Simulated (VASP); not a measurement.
# Na (Pm-3m) in VASP: single point with PBEsol

Aim: the single point of Na with PBEsol.

Program: VASP 6.6.1. These are calculated values, not measurements. Logs are shortened: lines on timing, memory, paths and dates and some standing lists are left out, and cuts for length are marked.

## (1) The cell of the first run

It takes space group Pm-3m (No. 221, cubic). The conventional cell has a = 3.382 Å, b = 3.382 Å, c = 3.382 Å, α = 90.00°, β = 90.00°, γ = 90.00°. Na (site symmetry m-3m) has 6 Na at 3.38 Å within 4.4 Å.

This isn't the form of Na at room conditions, which is bcc.

## (2) Single point, PBEsol

Contents of INCAR:

```
SYSTEM = Na
PREC = Accurate
ENCUT = 520
EDIFF = 1E-6
ISMEAR = 0
SIGMA = 0.1
LREAL = .FALSE.
LASPH = .TRUE.
NELM = 100
ALGO = Normal
ISIF = 2
LWAVE = .FALSE.
LCHARG = .TRUE.
GGA = PS
LELF = .TRUE.
LVHAR = .TRUE.
NBANDS = 10
```

Contents of KPOINTS:

```
Automatic mesh
0
G
  6 6 6
  0 0 0
```

Contents of POSCAR:

```
Na
1.0
    3.3818079441      0.0000000000      0.0000000000
    0.0000000000      3.3818079441      0.0000000000
    0.0000000000      0.0000000000      3.3818079441
Na
1
Direct
    0.0000000000      0.0000000000      0.0000000000
```

Potentials or basis: VASP PAW PBE potentials, release 64 (Na_pv).

Command:

```console
$ cat potpaw_PBE.64/Na_pv/POTCAR > POTCAR
$ mpirun -np 1 vasp_std > vasp.out
```

OUTCAR:

```text
SYSTEM = Na
   PREC = Accurate
   ENCUT = 520
   EDIFF = 1E-6
   ISMEAR = 0
   LREAL = .FALSE.
   LASPH = .TRUE.
   NELM = 100
   ISIF = 2
   GGA = PS

 ion  position               nearest neighbor table
   1  0.000  0.000  0.000-

  LATTYP: Found a simple cubic cell.
 ALAT       =     3.3818079441

  Lattice vectors:

 A1 = (   3.3818079441,   0.0000000000,   0.0000000000)
 A2 = (   0.0000000000,   3.3818079441,   0.0000000000)
 A3 = (   0.0000000000,   0.0000000000,   3.3818079441)

Analysis of symmetry for initial positions (statically):
=====================================================================
 Subroutine PRICEL returns:
 Original cell was already a primitive cell.

 Routine SETGRP: Setting up the symmetry group for a
 simple cubic supercell.

 Subroutine GETGRP returns: Found 48 space group operations
 (whereof 48 operations were pure point group operations)
 out of a pool of 48 trial point group operations.

The static configuration has the point symmetry O_h .

Analysis of symmetry for dynamics (positions and initial velocities):
=====================================================================
 Subroutine PRICEL returns:
 Original cell was already a primitive cell.

 Routine SETGRP: Setting up the symmetry group for a
 simple cubic supercell.

 Subroutine GETGRP returns: Found 48 space group operations
 (whereof 48 operations were pure point group operations)
 out of a pool of 48 trial point group operations.

The dynamic configuration has the point symmetry O_h .

 Subroutine INISYM returns: Found 48 space group operations
 (whereof 48 operations are pure point group operations),
 and found     1 'primitive' translations

----------------------------------------------------------------------------------------

                                     Primitive cell

  volume of cell :      38.6765

  direct lattice vectors                    reciprocal lattice vectors
     3.381807944  0.000000000  0.000000000     0.295699820  0.000000000  0.000000000
     0.000000000  3.381807944  0.000000000     0.000000000  0.295699820  0.000000000
     0.000000000  0.000000000  3.381807944     0.000000000  0.000000000  0.295699820

  length of vectors
     3.381807944  3.381807944  3.381807944     0.295699820  0.295699820  0.295699820

  position of ions in fractional coordinates (direct lattice)
     0.000000000  0.000000000  0.000000000

  ion indices of the primitive-cell ions
   primitive index   ion index
                 1           1

----------------------------------------------------------------------------------------

 KPOINTS: Automatic mesh

Automatic generation of k-mesh.
 Grid dimensions read from file:
 generate k-points for:    6    6    6

 Generating k-lattice:

  Cartesian coordinates                     Fractional coordinates (reciprocal lattice)
     0.049283303  0.000000000  0.000000000     0.166666667  0.000000000  0.000000000
     0.000000000  0.049283303  0.000000000     0.000000000  0.166666667  0.000000000
     0.000000000  0.000000000  0.049283303     0.000000000  0.000000000  0.166666667

  Length of vectors
     0.049283303  0.049283303  0.049283303

  Shift w.r.t. Gamma in fractional coordinates (k-lattice)
     0.000000000  0.000000000  0.000000000

 Subroutine IBZKPT returns following result:
 ===========================================

 Found     20 irreducible k-points:

 Following reciprocal coordinates:
            Coordinates               Weight
  0.000000  0.000000  0.000000      1.000000
  0.166667  0.000000  0.000000      6.000000
  0.333333  0.000000  0.000000      6.000000
  0.500000  0.000000  0.000000      3.000000
  0.166667  0.166667  0.000000     12.000000
  0.333333  0.166667  0.000000     24.000000
[... 12 lines left out ...]
  0.500000  0.500000  0.333333      6.000000
  0.500000  0.500000  0.500000      1.000000
   k-points           NKPTS =     20   k-points in BZ     NKDIM =     20   number of bands    NBANDS=     10
   number of dos      NEDOS =    301   number of ions     NIONS =      1
   total plane-waves  NPLWV =  21952
   dimension x,y,z NGX =    28 NGY =   28 NGZ =   28
   dimension x,y,z NGXF=    56 NGYF=   56 NGZF=   56
   ions per type =               1
   NGX,Y,Z   is equivalent  to a cutoff of  13.76, 13.76, 13.76 a.u.
   NGXF,Y,Z  is equivalent  to a cutoff of  27.53, 27.53, 27.53 a.u.
 SYSTEM =  Na
   PREC   = accura    normal or accurate (medium, high low for compatibility)
   ISTART =      0    job   : 0-new  1-cont  2-samecut
   ICHARG =      2    charge: 1-file 2-atom 10-const
   ISPIN  =      1    spin polarized calculation?
   LNONCOLLINEAR =      F non collinear calculations
   LSORBIT =      F    spin-orbit coupling
   LASPH  =      T    aspherical Exc in radial PAW
   ENCUT  =  520.0 eV  38.22 Ry    6.18 a.u.   6.29  6.29  6.29*2*pi/ulx,y,z
   NELM   =    100;   NELMIN=  2; NELMDL= -5     # of ELM steps
   EDIFF  = 0.1E-05   stopping-criterion for ELM
   LREAL  =      F    real-space projection
   EDIFFG = 0.1E-04   stopping-criterion for IOM
   NSW    =      0    number of steps for IOM
   IBRION =     -1    ionic relax: 0-MD 1-quasi-New 2-CG
   NFREE  =      0    steps in history (QN), initial steepest desc. (CG)
   ISIF   =      2    stress and relaxation
   ISYM   =      2    0-nonsym 1-usesym 2-fastsym
   POTIM  = 0.5000    time-step for ionic-motion
   TEBEG  =    0.0;   TEEND  =   0.0 temperature during run
   PSTRESS=    0.0 pullay stress
   NELECT =       7.0000    total number of electrons
   NUPDOWN=      -1.0000    fix difference up-down
   EMIN   =  10.00;   EMAX   =-10.00  energy-range for DOS
   EFERMI =   0.00;   METHOD = LEGACY
   ISMEAR =     0;   SIGMA  =   0.10  broadening in eV -4-tet -1-fermi 0-gaus
   EFERMI_NEDOS =   21; number of points for ismear=-14 and -15
   IALGO  =     38    algorithm
   IMIX   =      4    mixing-type and parameters
     AMIX     =   0.40;   BMIX     =  1.00
     AMIX_MAG =   1.60;   BMIX_MAG =  1.00
  volume/ion in A,a.u.               =      38.68       261.00
  Fermi-wavevector in a.u.,A,eV,Ry     =   0.926030  1.749944 11.667435  0.857532
  Thomas-Fermi vector in A             =   2.051949
   LORBIT       =      0    0 simple, 1 ext, 2 COOP (PROOUT), +10 PAW based schemes
   GGA     = PS    functional components
   LHFCALC =     F    Hartree Fock is set to
   AEXX    =    0.0000 exact exchange contribution
   IVDW    =     0    specifies the selected vdW correction
   LEPSILON=     F    determine dielectric tensor
   LRPA    =     F    only Hartree local field effects (RPA)
 non-spin polarized calculation
 Gauss-broadening in eV      SIGMA  =   0.10
  energy-cutoff  :      520.00
  volume of cell :       38.68
 maximum number of plane-waves:      1064
 NGX is ok and might be reduce to    28

 number of electron       7.0000008 magnetization

 Free energy of the ion-electron system (eV)
  ---------------------------------------------------
  ext. energy  EPLUGINS =         0.00000000
  ---------------------------------------------------
  free energy    TOTEN  =        -1.26237936 eV

  energy without entropy =       -1.25546519  energy(sigma->0) =       -1.25892227

 E-fermi :   0.3094     XC(G=0):  -6.3856

 val. band max:        0.3088001871   @ k =   0.3333   0.3333   0.1667
 cond. band min:       0.4105347855   @ k =   0.5000   0.0000   0.0000
 fundamental gap:      0.1017345984
 Fermi energy:         0.3094251745

 k-point     1 :       0.0000    0.0000    0.0000
  band No.  band energies     occupation
      1     -24.7903      2.00000
      2     -24.7903      2.00000
      3     -24.7903      2.00000
      4      -2.9936      2.00000
      5       8.5202      0.00000
      6       8.5202      0.00000
      7       9.8624      0.00000
      8       9.8624      0.00000
      9       9.8624      0.00000
     10      12.8196      0.00000

 k-point     2 :       0.1667    0.0000    0.0000
  band No.  band energies     occupation
      1     -24.8032      2.00000
      2     -24.7892      2.00000
      3     -24.7892      2.00000
      4      -2.6170      2.00000
      5       5.7987      0.00000
      6       8.8631      0.00000
      7      10.1650      0.00000
      8      10.1650      0.00000
      9      11.3405      0.00000
     10      14.9599      0.00000

 k-point     3 :       0.3333    0.0000    0.0000
  band No.  band energies     occupation
      1     -24.8290      2.00000
      2     -24.7870      2.00000
      3     -24.7870      2.00000
      4      -1.5026      2.00000
      5       2.7824      0.00000
      6       9.8464      0.00000
      7      11.0683      0.00000
      8      11.0683      0.00000
      9      12.5504      0.00000
     10      14.7600      0.00000

 k-point     4 :       0.5000    0.0000    0.0000
  band No.  band energies     occupation
      1     -24.8419      2.00000
      2     -24.7859      2.00000
      3     -24.7859      2.00000
      4       0.2209      1.78931
      5       0.4105      0.15274
      6      10.8389      0.00000
      7      12.2501      0.00000
      8      12.2501      0.00000
      9      13.0420      0.00000
     10      13.0837      0.00000

 k-point     5 :       0.1667    0.1667    0.0000
  band No.  band energies     occupation
      1     -24.8025      2.00000
      2     -24.8015      2.00000
      3     -24.7881      2.00000
      4      -2.2430      2.00000
      5       5.8029      0.00000
      6       6.5877      0.00000
      7      10.4694      0.00000
      8      10.4954      0.00000
      9      13.9278      0.00000
     10      14.5752      0.00000

 k-point     6 :       0.3333    0.1667    0.0000
  band No.  band energies     occupation
      1     -24.8275      2.00000
      2     -24.7995      2.00000
      3     -24.7859      2.00000
      4      -1.1357      2.00000
      5       3.1240      0.00000
      6       7.2578      0.00000
      7      10.7517      0.00000
      8      11.3777      0.00000
      9      12.4422      0.00000
     10      15.1502      0.00000
[... 131 lines left out ...]
 k-point    17 :       0.3333    0.3333    0.3333
  band No.  band energies     occupation
      1     -24.8211      2.00000
      2     -24.8198      2.00000
      3     -24.8198      2.00000
      4       1.3700      0.00000
      5       5.1724      0.00000
      6       5.1724      0.00000
      7       6.5339      0.00000
      8       9.1779      0.00000
      9       9.1779      0.00000
     10      11.5381      0.00000

 k-point    18 :       0.5000    0.3333    0.3333
  band No.  band energies     occupation
      1     -24.8323      2.00000
      2     -24.8192      2.00000
      3     -24.8184      2.00000
      4       2.9459      0.00000
      5       3.2700      0.00000
      6       6.8211      0.00000
      7       6.8447      0.00000
      8       7.3992      0.00000
      9       8.4052      0.00000
     10      11.4466      0.00000

 k-point    19 :       0.5000    0.5000    0.3333
  band No.  band energies     occupation
      1     -24.8308      2.00000
      2     -24.8308      2.00000
      3     -24.8174      2.00000
      4       4.5179      0.00000
      5       4.5179      0.00000
      6       4.8046      0.00000
      7       5.5589      0.00000
      8       8.5145      0.00000
      9       8.5145      0.00000
     10       9.3632      0.00000

 k-point    20 :       0.5000    0.5000    0.5000
  band No.  band energies     occupation
      1     -24.8293      2.00000
      2     -24.8293      2.00000
      3     -24.8293      2.00000
      4       6.0948      0.00000
      5       6.0948      0.00000
      6       6.0948      0.00000
      7       6.2522      0.00000
      8       6.2522      0.00000
      9       6.2522      0.00000
     10       7.3444      0.00000

------------------------ aborting loop because EDIFF is reached ----------------------------------------

  FORCE on cell =-STRESS in cart. coord.  units (eV):
  Direction    XX          YY          ZZ          XY          YZ          ZX
  --------------------------------------------------------------------------------------
  -------------------------------------------------------------------------------------
  Total        0.0081765      0.0081765      0.0081765      0.0000000     -0.0000000      0.0000000
  in kB        0.3387137      0.3387137      0.3387137      0.0000000     -0.0000000      0.0000000
  external PRESSURE =       0.3387137 kB  Pullay stress =       0.0000000 kB

 VOLUME and BASIS-vectors are now :
 -----------------------------------------------------------------------------
  energy-cutoff  :      520.00
  volume of cell :       38.68
      direct lattice vectors                 reciprocal lattice vectors
     3.381807944  0.000000000  0.000000000     0.295699820  0.000000000  0.000000000
     0.000000000  3.381807944  0.000000000     0.000000000  0.295699820  0.000000000
     0.000000000  0.000000000  3.381807944     0.000000000  0.000000000  0.295699820

 POSITION                                       TOTAL-FORCE (eV/Angst)
 -----------------------------------------------------------------------------------
      0.00000      0.00000      0.00000         0.000000      0.000000      0.000000
 -----------------------------------------------------------------------------------
    total drift:                               -0.000000     -0.000000     -0.000000

  FREE ENERGIE OF THE ION-ELECTRON SYSTEM (eV)
  ---------------------------------------------------
  free  energy   TOTEN  =        -1.2623793559 eV

  energy  without entropy=       -1.2554651858  energy(sigma->0) =       -1.25892227
```

Run time: 2.9 s. Hardware: 1 thread of Intel Xeon 6975P-C (Granite Rapids), shared host; peak memory 0.14 GiB.

Results:

* Free energy: -1.2624 eV
* Pressure: 0.0 GPa
* Band gap on the k mesh: zero (an odd number of electrons rules out a gap without spin polarisation)

Caveat: the PAW data sets were made with another functional, which shifts forces and pressure a little.

The gap in the log of VASP goes by the Fermi energy; the results here count the filled bands.